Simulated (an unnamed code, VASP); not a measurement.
# One calculation of SiC, two programs

```
C Si
1.0
     6.15000    0.00000    0.00000
    -3.07500    5.32606    0.00000
     0.00000    0.00000   23.64914
C Si
12 12
Direct
  0.50000 0.00000 0.33828
  0.50000 0.50000 0.33828
  0.00000 0.00000 0.33828
  0.00000 0.50000 0.33828
  0.66667 0.83333 0.44444
  0.66667 0.33333 0.44444
  0.16667 0.83333 0.44444
  0.16667 0.33333 0.44444
  0.83222 0.66777 0.55154
  0.83554 0.16701 0.55201
  0.33303 0.66451 0.55201
  0.33119 0.16882 0.55203
  0.16667 0.83333 0.36482
  0.16667 0.33333 0.36482
  0.66667 0.83333 0.36482
  0.66667 0.33333 0.36482
  0.33253 0.66704 0.46887
  0.33343 0.16658 0.46934
  0.83380 0.66621 0.46978
  0.83298 0.16749 0.46887
  0.50204 0.50098 0.57870
  0.49994 0.00007 0.56540
  0.99934 0.50067 0.57405
  0.99902 0.99795 0.57868
```

Alike in both runs: task single point; functional PBE; dispersion D3(BJ); k mesh 3 × 3 × 1; occupations gaussian, width 0.05 eV; no spin polarisation.

```csv
,VASP,unnamed code
version,VASP 6.6.1,unnamed code
potentials or method,"VASP PAW PBE potentials, release 64 (C, Si)","scalar-relativistic, plane waves, PAW"
plane-wave cutoff (eV),520,420
valence electrons in the cell,96,96
```

The unnamed code gave:

```
gap on the k mesh at the Fermi level (eV) : none
rms of the force components (eV/Å)        : 0.949
```

**Question.** What did VASP give for the same quantities?

**Answer.** gap on the k mesh at the Fermi level (eV): none; rms of the force components (eV/Å): 0.948.

A gap of «none» marks a metal or a gap that the smearing closes.

The k mesh is coarse, so the values compare programs but aren't converged.

Run times:

- unnamed code: 27 s of wall time on 2 threads of an Arm Neoverse V1, started by `dft run input.yaml --threads 2 --pin off --max-ram 6144MiB --backend cpu --events-out ev --progress --plain --runs-dir out`.

Each time is that of a single run on a host shared with other jobs, which can slow it. A run may also have computed things that aren't shown. The unnamed code was a development build. These times show the scale of the cost.
